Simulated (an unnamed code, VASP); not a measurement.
Pb8CS8O in VASP and in the unnamed code

File INCAR:

```
SYSTEM = Pb8CS8O
PREC = Accurate
ENCUT = 520
EDIFF = 1E-6
ISMEAR = 0
SIGMA = 0.05
LREAL = Auto
LASPH = .True.
NELM = 60
ALGO = Normal
ISIF = 2
LWAVE = .False.
LCHARG = .True.
LDIPOL = .True.
IDIPOL = 3
DIPOL = 0.5 0.5 0.275
GGA = PE
LELF = .True.
LVHAR = .True.
LVACPOTAV = .True.
NBANDS = 100
```

The input KPOINTS:

```
regular mesh
0
Gamma
  3 3 1
  0 0 0
```

Contents of POSCAR:

```
Pb8CS8O
1.0
    8.4980431765      0.0000000000      0.0000000000
    0.0000000000      8.4980431765      0.0000000000
    0.0000000000      0.0000000000     20.7166259994
Pb S C O
8 8 1 1
Direct
    0.2500000000      0.2500000000      0.1930816341
    0.2500000000      0.7500000000      0.1930816341
    0.7500000000      0.2500000000      0.1930816341
    0.7500000000      0.7500000000      0.1930816341
    0.0000000000      0.0000000000      0.3242142808
    0.0000000000      0.5000000000      0.3242142808
    0.5000000000      0.0000000000      0.3242142808
    0.5000000000      0.5000000000      0.3242142808
    0.0000000000      0.0000000000      0.1930816341
    0.0000000000      0.5000000000      0.1930816341
    0.5000000000      0.0000000000      0.1930816341
    0.5000000000      0.5000000000      0.1930816341
    0.2500000000      0.2500000000      0.3230985962
    0.2500000000      0.7500000000      0.3230985962
    0.7500000000      0.2500000000      0.3230985962
    0.7500000000      0.7500000000      0.3230985962
    0.5955526793      0.0000000000      0.4091701998
    0.9044473207      0.0000000000      0.4091701998
```

Input for the unnamed code:

```yaml
crystal:
  lattice:
    - [8.4980431765, 0.0, 0.0]
    - [0.0, 8.4980431765, 0.0]
    - [0.0, 0.0, 20.7166259994]
  atoms:
    - { symbol: Pb, position: [0.25, 0.25, 0.1930816341] }
    - { symbol: Pb, position: [0.25, 0.75, 0.1930816341] }
    - { symbol: Pb, position: [0.75, 0.25, 0.1930816341] }
    - { symbol: Pb, position: [0.75, 0.75, 0.1930816341] }
    - { symbol: S, position: [0.0, 0.0, 0.1930816341] }
    - { symbol: S, position: [0.0, 0.5, 0.1930816341] }
    - { symbol: S, position: [0.5, 0.0, 0.1930816341] }
    - { symbol: S, position: [0.5, 0.5, 0.1930816341] }
    - { symbol: Pb, position: [0.0, 0.0, 0.3242142808] }
    - { symbol: Pb, position: [0.0, 0.5, 0.3242142808] }
    - { symbol: Pb, position: [0.5, 0.0, 0.3242142808] }
    - { symbol: Pb, position: [0.5, 0.5, 0.3242142808] }
    - { symbol: S, position: [0.25, 0.25, 0.3230985962] }
    - { symbol: S, position: [0.25, 0.75, 0.3230985962] }
    - { symbol: S, position: [0.75, 0.25, 0.3230985962] }
    - { symbol: S, position: [0.75, 0.75, 0.3230985962] }
    - { symbol: C, position: [0.5955526793, 0.0, 0.4091701998] }
    - { symbol: O, position: [0.9044473207, 0.0, 0.4091701998] }
basis:
  ecutwfc: 420
kpoints:
  mp_grid: { grid: [3, 3, 1] }
hamiltonian:
  xc: pbe
scf:
  occupations: { method: gaussian, width: 0.05 }
output:
  forces: true
  eigenvalues: true
  write_density: true
  write_potential: true
  elf: true
  volumetric_format: npy
efield:
  axis: 3
  dipole_correction: true
  ramp_width: 0.04
```

Alike in both runs: task single point; functional PBE; k mesh 3 × 3 × 1; occupations gaussian, width 0.05 eV; no spin polarisation.

```csv
,VASP,unnamed code
version,VASP 6.6.1,unnamed code
potentials or method,"VASP PAW PBE potentials, release 64 (Pb_d, S, C, O)","scalar-relativistic, plane waves, PAW"
plane-wave cutoff (eV),520,420
valence electrons in the cell,170,170
```

The unnamed code gave:

* gap on the k mesh at the Fermi level (eV): none
* rms of the force components (eV/Å): 1.025
* work function, face that differs most (eV): 5.61

Estimate VASP's values.

gap on the k mesh at the Fermi level (eV): none; rms of the force components (eV/Å): 1.017; work function, face that differs most (eV): 5.61.

A gap of «none» marks a metal or a gap that the smearing closes. With one functional, cell and mesh, what is left measures potentials, basis and numerics. The unnamed code's warnings: xc potential rough in thin density.

Spin-orbit coupling is off throughout.

Run times:

|  | VASP | unnamed code |
| --- | --- | --- |
| wall time | not given | 34 s |
| run on | 1 core | 4 threads |
| processor | Intel Xeon 6975P-C (Granite Rapids) | Arm Neoverse V1 |
| launch command | `mpirun -np 1 vasp_std > vasp.out` | `dft run input.yaml --threads 4 --pin off --max-ram 12288MiB --backend cpu --events-out ev --progress --plain --runs-dir out` |

Each run was timed once on a shared host, so it is rough. A run may also have computed things that aren't shown. The unnamed code was a development build.
